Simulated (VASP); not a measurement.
# NaCl (Fm-3m) in VASP: a series of runs

NaCl is run at these levels: PBE; tasks: single point.

All numbers are computed with VASP 6.6.1; they aren't measurements. Logs are shortened: lines on timing, memory, paths and dates and some standing lists are left out, and cuts for length are marked.

### Step 1. The cell of the first run

The structure is cubic, space group Fm-3m (No. 225). Conventional cell: a = 5.696 Å, b = 5.696 Å, c = 5.696 Å, α = 90.00°, β = 90.00°, γ = 90.00°. Na (site symmetry m-3m) has 6 Cl at 2.85 Å within 3.8 Å. Cl (site symmetry m-3m) has 6 Na at 2.85 Å within 3.8 Å.

### Step 2. Single point, PBE

INCAR reads:

```
PREC = Accurate
ENCUT = 500
EDIFF = 1E-6
ISMEAR = 0
SIGMA = 0.02
LREAL = F
LASPH = T
NELM = 120
ALGO = Normal
ISIF = 2
LWAVE = F
LCHARG = T
GGA = PE
LELF = T
LVHAR = T
NBANDS = 22
GGA_COMPAT = F
```

KPOINTS reads:

```
regular mesh
0
Gamma
  6 6 4
```

POSCAR reads:

```
NaCl
1.0
    4.0276378967      0.0000000000      0.0000000000
    0.0000000000      4.0276378967      0.0000000000
    0.0000000000      0.0000000000      5.6959401013
Na Cl
2 2
Direct
    0.0000000000      0.0000000000      0.0000000000
    0.5000000000      0.5000000000      0.5000000000
    0.5000000000      0.5000000000      0.0000000000
    0.0000000000      0.0000000000      0.5000000000
```

Potentials or basis: VASP PAW PBE potentials, release 64 (Na_pv, Cl).

Started as:

```bash
cat potpaw_PBE.64/Na_pv/POTCAR potpaw_PBE.64/Cl/POTCAR > POTCAR
mpirun -np 1 vasp_std > vasp.out
```

OUTCAR:

```text
PREC = Accurate
   ENCUT = 500
   EDIFF = 1E-6
   ISMEAR = 0
   LREAL = F
   LASPH = T
   NELM = 120
   ISIF = 2
   GGA = PE

 ion  position               nearest neighbor table
   1  0.000  0.000  0.000-
   2  0.500  0.500  0.500-
   3  0.500  0.500  0.000-
   4  0.000  0.000  0.500-

  LATTYP: Found a simple tetragonal cell.
 ALAT       =     4.0276378967
 C/A-ratio  =     1.4142135533

  Lattice vectors:

 A1 = (   4.0276378967,   0.0000000000,   0.0000000000)
 A2 = (   0.0000000000,   4.0276378967,   0.0000000000)
 A3 = (   0.0000000000,   0.0000000000,   5.6959401013)

Analysis of symmetry for initial positions (statically):
=====================================================================
 Subroutine PRICEL returns following result:

  LATTYP: Found a face centered cubic cell.
 ALAT       =     5.6959401196

  Lattice vectors:

 A1 = (  -2.0138189483,  -2.0138189483,  -2.8479700506)
 A2 = (   2.0138189483,  -2.0138189483,  -2.8479700507)
 A3 = (   0.0000000000,  -4.0276378967,   0.0000000000)

   2 primitive cells build up your supercell.

 Routine SETGRP: Setting up the symmetry group for a
 simple tetragonal supercell.

 Subroutine GETGRP returns: Found 16 space group operations
 (whereof 16 operations were pure point group operations)
 out of a pool of 16 trial point group operations.

The static configuration has the point symmetry D_4h.

Analysis of symmetry for dynamics (positions and initial velocities):
=====================================================================
 Subroutine PRICEL returns following result:

  LATTYP: Found a face centered cubic cell.
 ALAT       =     5.6959401196

  Lattice vectors:

 A1 = (  -2.0138189483,  -2.0138189483,  -2.8479700506)
 A2 = (   2.0138189483,  -2.0138189483,  -2.8479700507)
 A3 = (   0.0000000000,  -4.0276378967,   0.0000000000)

   2 primitive cells build up your supercell.

 Routine SETGRP: Setting up the symmetry group for a
 simple tetragonal supercell.

 Subroutine GETGRP returns: Found 16 space group operations
 (whereof 16 operations were pure point group operations)
[... 94 lines left out ...]
   ISTART =      0    job   : 0-new  1-cont  2-samecut
   ICHARG =      2    charge: 1-file 2-atom 10-const
   ISPIN  =      1    spin polarized calculation?
   LNONCOLLINEAR =      F non collinear calculations
   LSORBIT =      F    spin-orbit coupling
   LASPH  =      T    aspherical Exc in radial PAW
   ENCUT  =  500.0 eV  36.75 Ry    6.06 a.u.   7.34  7.34 10.39*2*pi/ulx,y,z
   NELM   =    120;   NELMIN=  2; NELMDL= -5     # of ELM steps
   EDIFF  = 0.1E-05   stopping-criterion for ELM
   LREAL  =      F    real-space projection
   EDIFFG = 0.1E-04   stopping-criterion for IOM
   NSW    =      0    number of steps for IOM
   IBRION =     -1    ionic relax: 0-MD 1-quasi-New 2-CG
   NFREE  =      0    steps in history (QN), initial steepest desc. (CG)
   ISIF   =      2    stress and relaxation
   ISYM   =      2    0-nonsym 1-usesym 2-fastsym
   POTIM  = 0.5000    time-step for ionic-motion
   TEBEG  =    0.0;   TEEND  =   0.0 temperature during run
   PSTRESS=    0.0 pullay stress
   NELECT =      28.0000    total number of electrons
   NUPDOWN=      -1.0000    fix difference up-down
   EMIN   =  10.00;   EMAX   =-10.00  energy-range for DOS
   EFERMI =   0.00;   METHOD = LEGACY
   ISMEAR =     0;   SIGMA  =   0.02  broadening in eV -4-tet -1-fermi 0-gaus
   EFERMI_NEDOS =   21; number of points for ismear=-14 and -15
   IALGO  =     38    algorithm
   IMIX   =      4    mixing-type and parameters
     AMIX     =   0.40;   BMIX     =  1.00
     AMIX_MAG =   1.60;   BMIX_MAG =  1.00
  volume/ion in A,a.u.               =      23.10       155.88
  Fermi-wavevector in a.u.,A,eV,Ry     =   1.099610  2.077962 16.451384  1.209143
  Thomas-Fermi vector in A             =   2.236008
   LORBIT       =      0    0 simple, 1 ext, 2 COOP (PROOUT), +10 PAW based schemes
   GGA     = PE    functional components
   LHFCALC =     F    Hartree Fock is set to
   AEXX    =    0.0000 exact exchange contribution
   IVDW    =     0    specifies the selected vdW correction
   LEPSILON=     F    determine dielectric tensor
   LRPA    =     F    only Hartree local field effects (RPA)
 non-spin polarized calculation
 Gauss-broadening in eV      SIGMA  =   0.02
  energy-cutoff  :      500.00
  volume of cell :       92.40
 maximum number of plane-waves:      2373
 NGX is ok and might be reduce to    30

 number of electron      27.9999963 magnetization

 Free energy of the ion-electron system (eV)
  ---------------------------------------------------
  ext. energy  EPLUGINS =         0.00000000
  ---------------------------------------------------
  free energy    TOTEN  =       -13.55544293 eV

  energy without entropy =      -13.55544293  energy(sigma->0) =      -13.55544293

 E-fermi :  -0.8158     XC(G=0):  -8.0407

 val. band max:       -0.8992813970   @ k =   0.0000   0.0000   0.0000
 cond. band min:       4.0956356284   @ k =   0.0000   0.0000   0.0000
 fundamental gap:      4.9949170254
 Fermi energy:        -0.8157729176

 k-point     1 :       0.0000    0.0000    0.0000
  band No.  band energies     occupation
      1     -21.7943      2.00000
      2     -21.7838      2.00000
      3     -21.7838      2.00000
      4     -21.7767      2.00000
      5     -21.7767      2.00000
      6     -21.7767      2.00000
[... 589 lines left out ...]
     21       9.9996      0.00000
     22       9.9996      0.00000

 [... further k-points ...]

------------------------ aborting loop because EDIFF is reached ----------------------------------------

  FORCE on cell =-STRESS in cart. coord.  units (eV):
  Direction    XX          YY          ZZ          XY          YZ          ZX
  --------------------------------------------------------------------------------------
  -------------------------------------------------------------------------------------
  Total       -0.0274096     -0.0274096     -0.0269320      0.0000000      0.0000000      0.0000000
  in kB       -0.4752774     -0.4752774     -0.4669965      0.0000000      0.0000000      0.0000000
  external PRESSURE =      -0.4725171 kB  Pullay stress =       0.0000000 kB

 VOLUME and BASIS-vectors are now :
 -----------------------------------------------------------------------------
  energy-cutoff  :      500.00
  volume of cell :       92.40
      direct lattice vectors                 reciprocal lattice vectors
     4.027637897  0.000000000  0.000000000     0.248284485  0.000000000  0.000000000
     0.000000000  4.027637897  0.000000000     0.000000000  0.248284485  0.000000000
     0.000000000  0.000000000  5.695940101     0.000000000  0.000000000  0.175563644

 POSITION                                       TOTAL-FORCE (eV/Angst)
 -----------------------------------------------------------------------------------
      0.00000      0.00000      0.00000        -0.000000     -0.000000      0.000000
      2.01382      2.01382      2.84797         0.000000      0.000000     -0.000000
      2.01382      2.01382      0.00000        -0.000000     -0.000000      0.000000
      0.00000      0.00000      2.84797        -0.000000     -0.000000      0.000000
 -----------------------------------------------------------------------------------
    total drift:                                0.000000      0.000000      0.000000

  FREE ENERGIE OF THE ION-ELECTRON SYSTEM (eV)
  ---------------------------------------------------
  free  energy   TOTEN  =       -13.5554429273 eV

  energy  without entropy=      -13.5554429273  energy(sigma->0) =      -13.55544293
```

stdout:

```text
POSCAR found type information on POSCAR NaCl
 POSCAR found :  2 types and       4 ions
 scaLAPACK will be used
 LDA part: xc-table for (Slater+PW92), standard interpolation
 POSCAR, INCAR and KPOINTS ok, starting setup
 FFT: planning ... GRIDC
 FFT: planning ... GRID_SOFT
 FFT: planning ... GRID
 WAVECAR not read
 entering main loop
```

Wall time 31 s (1 thread of Intel Xeon 8481C, shared host); peak memory 0.2 GiB.

What came out:

* Free energy: -13.5554 eV
* Pressure: 0.0 GPa
* Band gap on the k mesh: 4.99 eV

Levels at points of the mesh, in eV from the valence-band top:
```
           k point  band 12  band 13  band 14  band 15  band 16  band 17
(0.00, 0.00, 0.00)     0.00     0.00     0.00     4.99     7.45     8.10
(0.50, 0.00, 0.00)    -0.75    -0.25    -0.25     8.07     8.07     9.63
(0.50, 0.50, 0.00)    -0.57    -0.57    -0.57     7.45     7.45     8.10
(0.00, 0.00, 0.50)    -0.30    -0.30    -0.30     6.93     6.93     9.13
(0.50, 0.00, 0.50)    -0.25    -0.25    -0.25     7.22     7.22    10.38
(0.50, 0.50, 0.50)    -1.13    -0.71    -0.71     8.70     8.70     9.62
```

### Step 3. Single point, PBE

INCAR: that of step 2 with these lines changed.

```diff
@@ -4,3 +4,3 @@
 ISMEAR = 0
-SIGMA = 0.02
+SIGMA = 0.1
 LREAL = F
```

KPOINTS reads:

```
regular mesh
0
Gamma
  4 4 4
```

POSCAR is that of step 2.

Potentials or basis: VASP PAW PBE potentials, release 64 (Na_pv, Cl).

Started as:

```bash
cat potpaw_PBE.64/Na_pv/POTCAR potpaw_PBE.64/Cl/POTCAR > POTCAR
mpirun -np 1 vasp_std > vasp.out
```

It took 41 s on 1 thread of Intel Xeon 8481C, shared host; peak memory 0.19 GiB.

The run converged. Its results:

* Free energy: -13.5544 eV
* Pressure: 0.0 GPa
* Band gap on the k mesh: 4.99 eV

Levels at points of the mesh, in eV from the valence-band top:
```
           k point  band 10  band 11  band 12  band 13  band 14  band 15  band 16  band 17  band 18  band 19
(0.00, 0.00, 0.00)    -0.57    -0.57     0.00     0.00     0.00     4.99     7.45     8.10    11.09    11.09
(0.50, 0.00, 0.00)    -1.39    -0.75    -0.75    -0.25    -0.25     8.07     8.07     9.63     9.63     9.86
(0.50, 0.50, 0.00)    -1.58    -0.57    -0.57    -0.57    -0.57     7.45     7.45     8.10     8.10    11.11
(0.00, 0.00, 0.50)    -1.01    -0.30    -0.30    -0.30    -0.30     6.92     6.92     9.13     9.13    10.75
(0.50, 0.00, 0.50)    -1.84    -0.25    -0.25    -0.25    -0.25     7.22     7.22    10.38    10.38    10.90
(0.50, 0.50, 0.50)    -1.13    -1.13    -1.13    -0.71    -0.71     8.70     8.70     9.62     9.62     9.62
```
